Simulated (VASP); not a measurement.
A run of VASP 6.6.1 is set up as follows.

The input INCAR:

```
PREC     = Accurate       # precision mode
ENCUT    = 400            # plane-wave cutoff, eV
EDIFF    = 1E-8           # SCF threshold, eV
ISMEAR   = -1             # smearing method
SIGMA    = 0.08           # smearing width, eV
LREAL    = F              # projectors in reciprocal space
LASPH    = T              # aspherical terms in the spheres
NELM     = 120            # most SCF steps
ALGO     = Normal         # electronic algorithm
ISIF     = 2              # what is computed and relaxed
LWAVE    = F              # write WAVECAR
LCHARG   = F              # write CHGCAR
GGA      = CA             # functional
LEFG     = T            
NBANDS   = 25             # bands
GGA_COMPAT= F
```

The input KPOINTS:

```
Automatic mesh
0
Gamma
  16 16 16
```

The input POSCAR:

```
Ti2Cd
1.0
   -1.4325000000      1.4325000000      6.7100000000
    1.4325000000     -1.4325000000      6.7100000000
    1.4325000000      1.4325000000     -6.7100000000
Ti Cd
2 1
Direct
    0.3240000000      0.3240000000      0.0000000000
    0.6760000000      0.6760000000      0.0000000000
    0.0000000000      0.0000000000      0.0000000000
```

Potentials or basis: VASP PAW LDA potentials, release 64 (Ti_sv, Cd).

The run is started by

```console
$ cat potpaw_LDA.64/Ti_sv/POTCAR potpaw_LDA.64/Cd/POTCAR > POTCAR
$ mpirun -np 1 vasp_std > vasp.out
```

Task: Estimate the pressure.

Result: -8.5 GPa.

Task: What does it give for the largest force?

Result: 0.256 eV/Å.

Task: Predict the band gap on the k mesh.

Result: Zero (bands 18 and 19 overlap by 0.59 eV).

Stress tensor (GPa, compression positive):
```
-8.60  0.00  0.00
 0.00 -8.60  0.00
 0.00  0.00 -8.41
```

Caveat: the cell stands under tension; without QUAD_EFG the Cq values of the log hold for a quadrupole moment of 1 mb, not for the nuclei.

Run time: the VASP run behind this (3 atoms in its input) took 29 min of wall time on one MPI rank of virtual AMD Turin. The host was shared with other jobs, which can slow a run.
